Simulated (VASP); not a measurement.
Wanted: the native input for a VASP 6.6.1 run.

```
Task                   : single point
Functional             : PBEsol
Potentials or basis    : VASP PAW PBE potentials, release 64 (Li_sv, Ta_pv, O)
Cutoff                 : 750 eV
k mesh                 : 6 × 6 × 6
Occupations            : gaussian, width 0.02 eV
Spin                   : no spin polarisation
Dipole correction      : no
Further INCAR settings : ALGO = Normal; EDIFF = 1e-06; NBANDS = 43
```

The structure of LiTaO3 lies in POSCAR:

```
LiTaO3
1.0
    2.5694762605      1.4834878090      4.5882933125
   -2.5694762605      1.4834878090      4.5882933125
    0.0000000000     -2.9669756231      4.5882933109
Li Ta O
2 2 6
Direct
    0.7172193746      0.7172193746      0.7172193746
    0.2172193746      0.2172193746      0.2172193746
    1.0003855736      1.0003855736      1.0003855736
    0.5003855736      0.5003855736      0.5003855736
    0.2742487121      0.6348915215      0.8821548183
    0.6348915215      0.8821548183      0.2742487121
    0.8821548183      0.2742487121      0.6348915215
    0.3821548183      0.1348915215      0.7742487121
    0.7742487121      0.3821548183      0.1348915215
    0.1348915215      0.7742487121      0.3821548183
```

The input as run:

INCAR

```
SYSTEM = LiTaO3
  PREC = Accurate
  ENCUT = 750
  EDIFF = 1E-6
  ISMEAR = 0
  SIGMA = 0.02
  LREAL = .False.
  LASPH = .True.
  NELM = 120
  ALGO = Normal
  ISIF = 2
  LWAVE = .False.
  LCHARG = .False.
  GGA = PS
  NBANDS = 43
  GGA_COMPAT = .False.
```

KPOINTS

```
Automatic mesh
0
Gamma
  6 6 6
  0 0 0
```

Potentials or basis: VASP PAW PBE potentials, release 64 (Li_sv, Ta_pv, O).

Run with:

```bash
$ cat potpaw_PBE.64/Li_sv/POTCAR potpaw_PBE.64/Ta_pv/POTCAR potpaw_PBE.64/O/POTCAR > POTCAR
$ mpirun -np 1 vasp_std > vasp.out
```

It gave:

```yaml
Pressure: 0.8 GPa
Largest_force: 0.076 eV/Å
Band_gap_on_the_k_mesh: 3.75 eV (least direct gap 3.77 eV)
```

Caveat: the PAW data sets were made with another functional, which shifts forces and pressure a little; spin-orbit coupling is left out, which moves the levels of the heavy elements.

It took 4.6 min on 1 thread of Oxide Virtual Turin-like Processor, on a shared host, peak memory 0.43 GiB.
